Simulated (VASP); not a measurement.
Input of a VASP 6.6.1 run:

The input INCAR:

```
SYSTEM = NbC
ALGO = Normal
EDIFF = 1E-8
ENCUT = 600
GGA = PS
GGA_COMPAT = .False.
IBRION = 6
ISIF = 3
ISMEAR = -1
LASPH = .True.
LCHARG = .False.
LREAL = .False.
LWAVE = .False.
NBANDS = 16
NELM = 120
NFREE = 2
NSW = 1
POTIM = 0.015
PREC = Accurate
SIGMA = 0.05
```

Contents of KPOINTS:

```
k-points
0
Gamma
  18 18 18
  0 0 0
```

The input POSCAR:

```
NbC
1.0
    0.0000000000      2.2032885020      2.2032885020
    2.2032885020      0.0000000000      2.2032885020
    2.2032885020      2.2032885020      0.0000000000
Nb C
1 1
Direct
    0.0000000000      0.0000000000      0.0000000000
    0.5000000000      0.5000000000      0.5000000000
```

Potentials or basis: VASP PAW PBE potentials, release 64 (Nb_sv, C).

Run with:

```bash
$ cat potpaw_PBE.64/Nb_sv/POTCAR potpaw_PBE.64/C/POTCAR > POTCAR
$ mpirun -np 1 vasp_std > vasp.out
```

Q: Estimate the elastic constants C11, C12, C44.

A: 790, 144, 176 GPa.

Q: Estimate the Voigt bulk modulus.

A: 360 GPa.

Q: Predict the highest phonon frequency at Γ.

A: 572 cm⁻¹.

Clamped-ion elastic tensor (GPa):
```
790 144 144   0   0   0
144 790 144   0   0   0
144 144 790   0   0   0
  0   0   0 176   0   0
  0   0   0   0 176   0
  0   0   0   0   0 176
```

Note on the elastic constants: the cell is under a pressure of 9.5 GPa, the mean of the first three numbers on the first "in kB" line of OUTCAR. By convention, VASP's IBRION = 6 tables give the curvature of the energy in logarithmic strain, while the moduli and stability follow from the slopes of stress against strain. In a stressed cell the two differ by the pressure in the nine constants of the upper-left block (C11, C12, …, C33). So 9.5 GPa was added to those nine, and the others, such as C44, are unchanged. That makes C11 790 GPa in place of 780, and the Voigt bulk modulus 360 GPa in place of 350.

Caveat: the cell is under stress, which shifts elastic constants; the PAW data sets were made with another functional, which shifts forces and pressure a little.

Time and hardware: the PBEsol elastic-constant run behind this (2 atoms in its input) needed 57 min on one MPI rank of AMD EPYC 9R45 (Zen 5). The host was shared, so the time is rough.
